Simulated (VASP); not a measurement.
Here is a VASP 6.6.1 calculation.

INCAR

```
SYSTEM = Ir
PREC     = Accurate       ! precision mode
ENCUT    = 500            ! plane-wave cutoff, eV
EDIFF    = 1E-6           ! SCF threshold, eV
ISMEAR   = 0              ! smearing method
SIGMA    = 0.1            ! smearing width, eV
LREAL    = .False.        ! projectors in reciprocal space
LASPH    = .True.         ! aspherical terms in the spheres
NELM     = 120            ! most SCF steps
ALGO     = Normal         ! electronic algorithm
ISIF     = 2              ! what is computed and relaxed
LWAVE    = .False.        ! write WAVECAR
LCHARG   = .False.        ! write CHGCAR
GGA      = PE             ! functional
NBANDS   = 10             ! bands
GGA_COMPAT= .False.
```

File KPOINTS:

```
regular mesh
0
Gamma
  10 10 10
  0 0 0
```

POSCAR

```
Ir
1.0
   -1.5551573921      1.5551573921      1.5551573921
    1.5551573921     -1.5551573921      1.5551573921
    1.5551573921      1.5551573921     -1.5551573921
Ir
1
Direct
    0.0000000000      0.0000000000      0.0000000000
```

Potentials or basis: VASP PAW PBE potentials, release 64 (Ir).

Command:

```console
$ cat potpaw_PBE.64/Ir/POTCAR > POTCAR
$ mpirun -np 1 vasp_std > vasp.out
```

Task: Estimate the band gap on the k mesh.

Result: Zero (an odd number of electrons rules out a gap without spin polarisation).

Task: Estimate the pressure.

Result: 0.4 GPa.

Caveat: spin-orbit coupling is left out, which moves the levels of the heavy elements.

Timing: the PBE single point behind this needed 7.6 s of wall time on one MPI rank of AMD EPYC (Zen 4). The host was shared with other jobs, which can slow a run.
